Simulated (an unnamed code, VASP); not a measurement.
**Cd: VASP beside the unnamed code**

```xyz
4
Lattice="3.1338 0.0000 0.0000 -1.5669 2.7139 0.0000 0.0000 0.0000 10.5680" Properties=species:S:1:pos:R:3 pbc="T T T"
Cd    1.5669    0.9046    7.9260
Cd    0.0000    0.0000    5.2840
Cd    0.0000    1.8093    2.6420
Cd    0.0000    0.0000    0.0000
```

Alike in both runs: task single point; functional PBE; k mesh 10 × 10 × 3; occupations fermi-dirac, width 0.05 eV; no spin polarisation.

|  | VASP | unnamed code |
| --- | --- | --- |
| version | VASP 6.6.1 | unnamed code |
| potentials or method | VASP PAW PBE potentials, release 64 (Cd) | unnamed-code PAW |
| plane-wave cutoff (eV) | 520 | 420 |
| valence electrons in the cell | 48 | 80 |

|  | VASP | unnamed code | unnamed code less VASP |
| --- | --- | --- | --- |
| gap on the k mesh at the Fermi level (eV) | none | none | - |
| pressure (GPa) | 0.9 | 0.7 | -0.26 |
| traceless stress, the component that is largest in VASP (GPa) | -0.14 | -0.12 | +0.018 |

A gap of «none» marks a metal or a gap that the smearing closes. With one functional, cell and mesh, what is left measures potentials, basis and numerics. VASP's potentials hold 48 valence electrons a cell and the unnamed code's 80, so a difference there can come from the potentials and not from the codes.

Time and hardware:

|  | VASP | unnamed code |
| --- | --- | --- |
| wall time | not given | 2 s |
| run on | 1 core | 2 threads |
| processor | Intel Xeon 8259CL | Arm Neoverse V2 |
| launch command | `mpirun -np 1 vasp_std > vasp.out` | `dft run input.yaml --threads 2 --pin off --max-ram 5120MiB --backend cpu --events-out ev --progress --plain --runs-dir out` |

Each time is that of a single run on a shared host, so it is rough. A run may also have computed things that aren't shown. The unnamed code was a development build.
